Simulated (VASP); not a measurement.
# BN (P6_3/mmc) in VASP: further runs

BN is run at these levels: PBE+D3(BJ); tasks: single point.

Everything below comes from runs of VASP 6.6.1. Logs are shortened: lines on timing, memory, paths and dates and some standing lists are left out, and cuts for length are marked.

## 1. The cell of the first run

It takes space group P6_3/mmc (No. 194, hexagonal). The conventional cell has a = 2.498 Å, b = 2.498 Å, c = 6.063 Å, α = 90.00°, β = 90.00°, γ = 120.00°. Within 1.9 Å of B (site symmetry -6m2) lie 3 N at 1.44 Å. N (site symmetry -6m2) has 3 B at 1.44 Å within 1.9 Å.

## 2. Single point, PBE+D3(BJ) (8.19 Å³/atom)

The input, INCAR:

```
SYSTEM = BN
ALGO = Normal ; EDIFF = 1E-6
ENCUT = 600 ; GGA = PE
GGA_COMPAT = .False. ; ISIF = 2
ISMEAR = 0 ; IVDW = 12
LASPH = .True. ; LCHARG = .True.
LELF = .True. ; LREAL = .False.
LVHAR = .True. ; LWAVE = .False.
NBANDS = 16 ; NELM = 120
PREC = Accurate ; SIGMA = 0.02
```

The input, KPOINTS:

```
k-points
0
Gamma
  12 12 4
  0 0 0
```

The input, POSCAR:

```
BN
1.0
    2.4975401097      0.0000000000      0.0000000000
   -1.2487700548      2.1629331819      0.0000000000
    0.0000000000      0.0000000000      6.0631206428
B N
2 2
Direct
    0.3333333333      0.6666666667      0.2500000000
    0.6666666667      0.3333333333      0.7500000000
    0.3333333333      0.6666666667      0.7500000000
    0.6666666667      0.3333333333      0.2500000000
```

Potentials or basis: VASP PAW PBE potentials, release 64 (B, N).

On the command line:

```console
$ cat potpaw_PBE.64/B/POTCAR potpaw_PBE.64/N/POTCAR > POTCAR
$ mpirun -np 1 vasp_std > vasp.out
```

OUTCAR:

```text
SYSTEM = BN
   EDIFF = 1E-6
   ENCUT = 600
   GGA = PE
   ISIF = 2
   ISMEAR = 0
   IVDW = 12
   LASPH = .True.
   LREAL = .False.
   NELM = 120
   PREC = Accurate
 IVDW          = 12

 ion  position               nearest neighbor table
   1  0.333  0.667  0.250-   4 1.44   4 1.44   4 1.44
   2  0.667  0.333  0.750-   3 1.44   3 1.44   3 1.44
   3  0.333  0.667  0.750-   2 1.44   2 1.44   2 1.44
   4  0.667  0.333  0.250-   1 1.44   1 1.44   1 1.44

  LATTYP: Found a hexagonal cell.
 ALAT       =     2.4975401097
 C/A-ratio  =     2.4276369453

  Lattice vectors:

 A1 = (   2.4975401097,   0.0000000000,   0.0000000000)
 A2 = (  -1.2487700548,   2.1629331819,   0.0000000000)
 A3 = (   0.0000000000,   0.0000000000,   6.0631206428)

Analysis of symmetry for initial positions (statically):
=====================================================================
 Subroutine PRICEL returns:
 Original cell was already a primitive cell.

 Routine SETGRP: Setting up the symmetry group for a
 hexagonal supercell.

 Subroutine GETGRP returns: Found 24 space group operations
 (whereof 12 operations were pure point group operations)
 out of a pool of 24 trial point group operations.

The static configuration has the point symmetry D_3d.
 The point group associated with its full space group is D_6h.

Analysis of symmetry for dynamics (positions and initial velocities):
=====================================================================
 Subroutine PRICEL returns:
 Original cell was already a primitive cell.

 Routine SETGRP: Setting up the symmetry group for a
 hexagonal supercell.

 Subroutine GETGRP returns: Found 24 space group operations
 (whereof 12 operations were pure point group operations)
 out of a pool of 24 trial point group operations.

The dynamic configuration has the point symmetry D_3d.
 The point group associated with its full space group is D_6h.

 Subroutine INISYM returns: Found 24 space group operations
 (whereof 12 operations are pure point group operations),
 and found     1 'primitive' translations

----------------------------------------------------------------------------------------

                                     Primitive cell

  volume of cell :      32.7531

  direct lattice vectors                    reciprocal lattice vectors
     2.497540110  0.000000000  0.000000000     0.400393970  0.231167566  0.000000000
    -1.248770055  2.162933182  0.000000000     0.000000000  0.462335133  0.000000000
[... 94 lines left out ...]
   NFREE  =      0    steps in history (QN), initial steepest desc. (CG)
   ISIF   =      2    stress and relaxation
   ISYM   =      2    0-nonsym 1-usesym 2-fastsym
   POTIM  = 0.5000    time-step for ionic-motion
   TEBEG  =    0.0;   TEEND  =   0.0 temperature during run
   PSTRESS=    0.0 pullay stress
   NELECT =      16.0000    total number of electrons
   NUPDOWN=      -1.0000    fix difference up-down
   EMIN   =  10.00;   EMAX   =-10.00  energy-range for DOS
   EFERMI =   0.00;   METHOD = LEGACY
   ISMEAR =     0;   SIGMA  =   0.02  broadening in eV -4-tet -1-fermi 0-gaus
   EFERMI_NEDOS =   21; number of points for ismear=-14 and -15
   IALGO  =     38    algorithm
   IMIX   =      4    mixing-type and parameters
     AMIX     =   0.40;   BMIX     =  1.00
     AMIX_MAG =   1.60;   BMIX_MAG =  1.00
  volume/ion in A,a.u.               =       8.19        55.26
  Fermi-wavevector in a.u.,A,eV,Ry     =   1.289330  2.436481 22.617957  1.662373
  Thomas-Fermi vector in A             =   2.421230
   LORBIT       =      0    0 simple, 1 ext, 2 COOP (PROOUT), +10 PAW based schemes
   GGA     = PE    functional components
   LHFCALC =     F    Hartree Fock is set to
   AEXX    =    0.0000 exact exchange contribution
   IVDW    =    12    specifies the selected vdW correction
   LEPSILON=     F    determine dielectric tensor
   LRPA    =     F    only Hartree local field effects (RPA)
 non-spin polarized calculation
 Gauss-broadening in eV      SIGMA  =   0.02
  energy-cutoff  :      600.00
  volume of cell :       32.75
 maximum number of plane-waves:      1125
 NGX is ok and might be reduce to    20

 number of electron      16.0000000 magnetization

 Free energy of the ion-electron system (eV)
  ---------------------------------------------------
  ext. energy  EPLUGINS =         0.00000000
  ---------------------------------------------------
  free energy    TOTEN  =       -35.05494270 eV

  energy without entropy =      -35.05494270  energy(sigma->0) =      -35.05494270

 E-fermi :   3.3445     XC(G=0): -10.6876

 val. band max:        3.1627707222   @ k =   0.3333   0.2500   0.0000
 cond. band min:       7.2709747739   @ k =   0.5000   0.0000   0.0000
 fundamental gap:      4.1082040517
 Fermi energy:         3.3444798146

 k-point     1 :       0.0000    0.0000    0.0000
  band No.  band energies     occupation
      1     -14.9017      2.00000
      2     -14.3346      2.00000
      3      -3.6318      2.00000
      4      -0.4114      2.00000
      5       1.7445      2.00000
      6       1.7445      2.00000
[... 433 lines left out ...]
      3      -3.8639      2.00000
      4      -3.7308      2.00000
      5      -0.5258      2.00000
      6      -0.4282      2.00000
[... 8 lines left out ...]
     15      20.4995      0.00000
     16      21.7421      0.00000

 [... further k-points ...]

------------------------ aborting loop because EDIFF is reached ----------------------------------------

 Edisp (eV)   -0.63268

 E8    (eV) :    -0.1871

  FORCE on cell =-STRESS in cart. coord.  units (eV):
  Direction    XX          YY          ZZ          XY          YZ          ZX
  --------------------------------------------------------------------------------------
  -------------------------------------------------------------------------------------
  Total       0.84744     0.84744     0.79244     0.00000     0.00000    -0.00000
  in kB      41.45392    41.45392    38.76391     0.00000     0.00000    -0.00000
  external pressure =       40.56 kB  Pullay stress =        0.00 kB

 VOLUME and BASIS-vectors are now :
 -----------------------------------------------------------------------------
  energy-cutoff  :      600.00
  volume of cell :       32.75
      direct lattice vectors                 reciprocal lattice vectors
     2.497540110  0.000000000  0.000000000     0.400393970  0.231167566  0.000000000
    -1.248770055  2.162933182  0.000000000     0.000000000  0.462335133  0.000000000
     0.000000000  0.000000000  6.063120643     0.000000000  0.000000000  0.164931569

 POSITION                                       TOTAL-FORCE (eV/Angst)
 -----------------------------------------------------------------------------------
     -0.00000      1.44196      1.51578         0.000000     -0.000000      0.000000
      1.24877      0.72098      4.54734        -0.000000      0.000000      0.000000
     -0.00000      1.44196      4.54734        -0.000000     -0.000000      0.000000
      1.24877      0.72098      1.51578        -0.000000      0.000000      0.000000
 -----------------------------------------------------------------------------------
    total drift:                               -0.000000      0.000000      0.000000

  FREE ENERGIE OF THE ION-ELECTRON SYSTEM (eV)
  ---------------------------------------------------
  free  energy   TOTEN  =       -35.6876255904 eV

  energy  without entropy=      -35.6876255904  energy(sigma->0) =      -35.68762559
```

OSZICAR:

```text
N       E                     dE             d eps       ncg     rms          rms(c)
DAV:   1     0.568617194777E+02    0.56862E+02   -0.87652E+03  1832   0.105E+03
DAV:   2    -0.350563332372E+02   -0.91918E+02   -0.84225E+02  2536   0.254E+02
DAV:   3    -0.385127478740E+02   -0.34564E+01   -0.34427E+01  2400   0.484E+01
DAV:   4    -0.385314796668E+02   -0.18732E-01   -0.18729E-01  2216   0.373E+00
DAV:   5    -0.385316173916E+02   -0.13772E-03   -0.13772E-03  2336   0.311E-01    0.113E+01
DAV:   6    -0.353866250136E+02    0.31450E+01   -0.48684E+00  2336   0.184E+01    0.504E+00
DAV:   7    -0.351242509675E+02    0.26237E+00   -0.59898E-01  2424   0.583E+00    0.316E+00
DAV:   8    -0.350592889967E+02    0.64962E-01   -0.20534E-01  2368   0.316E+00    0.468E-01
DAV:   9    -0.350541691363E+02    0.51199E-02   -0.14085E-02  2152   0.108E+00    0.200E-01
DAV:  10    -0.350548716464E+02   -0.70251E-03   -0.12091E-03  2168   0.272E-01    0.346E-02
DAV:  11    -0.350549342408E+02   -0.62594E-04   -0.87079E-05  2232   0.792E-02    0.232E-02
DAV:  12    -0.350549425999E+02   -0.83591E-05   -0.22111E-05  2104   0.358E-02    0.257E-03
DAV:  13    -0.350549426955E+02   -0.95553E-07   -0.49698E-07  1888   0.561E-03
   1 F= -.35687626E+02 E0= -.35687626E+02  d E =-.332786E-39
```

stdout:

```text
POSCAR found type information on POSCAR B N
 POSCAR found :  2 types and       4 ions
 scaLAPACK will be used
 LDA part: xc-table for (Slater+PW92), standard interpolation
 POSCAR, INCAR and KPOINTS ok, starting setup
 FFT: planning ... GRIDC
 FFT: planning ... GRID_SOFT
 FFT: planning ... GRID
 WAVECAR not read
 entering main loop
```

Run time: 26 s. Hardware: 1 thread of Intel Xeon 8481C, shared host; peak memory 0.18 GiB.

Results:

```
Free energy                : -35.6876 eV
Pressure                   : 4.1 GPa
Band gap on the k mesh     : 4.11 eV (least direct gap 4.41 eV)
Dispersion energy per atom : -0.158 eV
```

Caveat: the cell stands under pressure.

## 3. Single point, PBE+D3(BJ)

This run uses another cell than the first one, of 9.00 Å³/atom.

The input, INCAR:

```
PREC = Accurate
ENCUT = 600
EDIFF = 1E-6
ISMEAR = 0
SIGMA = 0.02
LREAL = F
LASPH = T
NELM = 120
ALGO = Normal
ISIF = 2
LWAVE = F
LCHARG = T
GGA = PE
IVDW = 12
LELF = T
LVHAR = T
NBANDS = 16
GGA_COMPAT = F
```

The input, KPOINTS:

```
Automatic mesh
0
Gamma
  12 12 4
```

The input, POSCAR:

```
BN
1.0
    2.5064232130      0.0000000000      0.0000000000
   -1.2532116065      2.1706261751      0.0000000000
    0.0000000000      0.0000000000      6.6156261093
B N
2 2
Direct
    0.3333333333      0.6666666667      0.2500000000
    0.6666666667      0.3333333333      0.7500000000
    0.3333333333      0.6666666667      0.7500000000
    0.6666666667      0.3333333333      0.2500000000
```

Potentials or basis: VASP PAW PBE potentials, release 64 (B, N).

On the command line:

```console
$ cat potpaw_PBE.64/B/POTCAR potpaw_PBE.64/N/POTCAR > POTCAR
$ mpirun -np 1 vasp_std > vasp.out
```

Wall time 20 s (1 thread of Intel Xeon 8481C, shared host); peak memory 0.18 GiB.

The run converged. Its results:

```
Free energy                : -35.7242 eV
Pressure                   : -0.1 GPa
Band gap on the k mesh     : 4.27 eV (least direct gap 4.63 eV)
Dispersion energy per atom : -0.142 eV
```

Stress tensor (GPa, compression positive):
```
-0.02  0.00  0.00
 0.00 -0.02  0.00
 0.00  0.00 -0.24
```

Levels at points of the mesh, in eV from the valence-band top:
```
           k point  band 6  band 7  band 8  band 9  band 10  band 11
(0.00, 0.00, 0.00)   -1.33   -1.29   -1.29    5.29    10.35    11.52
(0.50, 0.00, 0.00)   -4.07   -1.45   -0.42    4.27     5.66     9.51
(0.00, 0.00, 0.50)   -1.31   -1.31   -1.31    7.67     7.67    11.59
(0.50, 0.00, 0.50)   -4.11   -0.91   -0.91    4.73     4.73     9.89
```

A k mesh can miss the band edges.

## 4. Single point, PBE+D3(BJ) (9.18 Å³/atom)

This run uses another cell than the first one, of 9.18 Å³/atom.

The input, INCAR:

```
PREC     = Accurate       # precision mode
ENCUT    = 600            # plane-wave cutoff, eV
EDIFF    = 1E-6           # SCF threshold, eV
ISMEAR   = 0              # smearing method
SIGMA    = 0.01           # smearing width, eV
LREAL    = F              # projectors in reciprocal space
LASPH    = T              # aspherical terms in the spheres
NELM     = 120            # most SCF steps
ALGO     = Normal         # electronic algorithm
ISIF     = 2              # what is computed and relaxed
LWAVE    = F              # write WAVECAR
LCHARG   = F              # write CHGCAR
GGA      = PE             # functional
IVDW     = 12             # dispersion correction
NBANDS   = 16             # bands
GGA_COMPAT= F
```

KPOINTS is that of step 3.

The input, POSCAR:

```
BN
1.0
    2.5077035255      0.0000000000      0.0000000000
   -1.2538517627      2.1717349582      0.0000000000
    0.0000000000      0.0000000000      6.7410500465
B N
2 2
Direct
    0.3333333333      0.6666666667      0.2500000000
    0.6666666667      0.3333333333      0.7500000000
    0.3333333333      0.6666666667      0.7500000000
    0.6666666667      0.3333333333      0.2500000000
```

On the command line:

```console
$ cat potpaw_PBE.64/B/POTCAR potpaw_PBE.64/N/POTCAR > POTCAR
$ mpirun -np 1 vasp_std > vasp.out
```

Run time: 22 s. Hardware: 1 thread of Intel Xeon 8481C, shared host; peak memory 0.18 GiB.

The run converged. Its results:

* Free energy: -35.7233 eV
* Pressure: -0.6 GPa
* Band gap on the k mesh: 4.29 eV (least direct gap 4.64 eV)
* Dispersion energy per atom: -0.138 eV

Stress tensor (GPa, compression positive):
```
-0.52  0.00  0.00
 0.00 -0.52  0.00
 0.00  0.00 -0.73
```

Levels at points of the mesh, in eV from the valence-band top:
```csv
k point,band 6,band 7,band 8,band 9,band 10,band 11
"(0.00, 0.00, 0.00)",-1.34,-1.30,-1.30,5.17,10.13,11.52
"(0.50, 0.00, 0.00)",-4.08,-1.39,-0.46,4.29,5.57,9.48
"(0.00, 0.00, 0.50)",-1.32,-1.32,-1.32,7.45,7.45,11.57
"(0.50, 0.00, 0.50)",-4.11,-0.91,-0.91,4.73,4.73,9.86
```

## 5. Overview

| cell | smearing | gap on the mesh (eV) | pressure (GPa) |
| --- | --- | --- | --- |
| a = 2.498, b = 2.498, c = 6.063 Å, angles 90.0, 90.0, 120.0°, 4 atoms | gaussian 0.02 eV | 4.11 | 4.1 |
| a = 2.506, b = 2.506, c = 6.616 Å, angles 90.0, 90.0, 120.0°, 4 atoms | gaussian 0.02 eV | 4.27 | -0.1 |
| a = 2.508, b = 2.508, c = 6.741 Å, angles 90.0, 90.0, 120.0°, 4 atoms | gaussian 0.01 eV | 4.29 | -0.6 |

Alike in all rows: task single point; level PBE+D3(BJ); potentials or basis VASP PAW PBE potentials, release 64 (B, N); no spin polarisation; k mesh 12 × 12 × 4; cutoff (eV) 600.

Caveats: the cell stands under pressure (at least some runs).

Total energies depend on the potentials used, so only differences within one code and one set of settings carry meaning.
